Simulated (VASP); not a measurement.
Crystal: KTaO3.

```
K Ta O
1.0
     3.99013    0.00000    0.00000
     0.00000    3.99013    0.00000
     0.00000    0.00000    3.99013
K Ta O
1 1 3
Direct
  0.50000 0.50000 0.50000
  0.00000 0.00000 0.00000
  0.50000 0.00000 0.00000
  0.00000 0.50000 0.00000
  0.00000 0.00000 0.50000
```

Base run:

| Property | Result |
| --- | --- |
| Program | VASP 6.6.1 |
| Functional | PBEsol |
| Potentials or basis | VASP PAW PBE potentials, release 64 (K_sv, Ta_pv, O) |
| Cutoff | 600 eV |
| k mesh | 4 × 4 × 4 |
| Occupations | gaussian, width 0.01 eV |
| Spin | no spin polarisation |

Its results: band gap on the k mesh 2.06 eV (least direct gap 2.69 eV); pressure -0.1 GPa.

Q: After a change of settings the same cell gave: band gap on the k mesh 2.58 eV (least direct gap 3.24 eV); pressure 0.7 GPa. Which change was it?
A. k mesh from 4 × 4 × 4 to 3 × 3 × 3
B. functional from PBEsol to r2SCAN; cutoff from 600 eV to 660 eV
C. occupations from gaussian, width 0.01 eV to fermi-dirac, width 0.5 eV

A: B.

Caveats: the PAW data sets were made with another functional, which shifts forces and pressure a little; spin-orbit coupling is left out, which moves the levels of the heavy elements.

Wall times with 5 atoms in the input: PBEsol single point (5 runs), 16 to 34 s each; r2SCAN single point, 2.6 min. They ran on one MPI rank of Intel Xeon 8259CL. Launch command: `mpirun -np 1 vasp_std > vasp.out`. Each time covers all that its run computed. The hosts were shared with other jobs, which can slow a run.
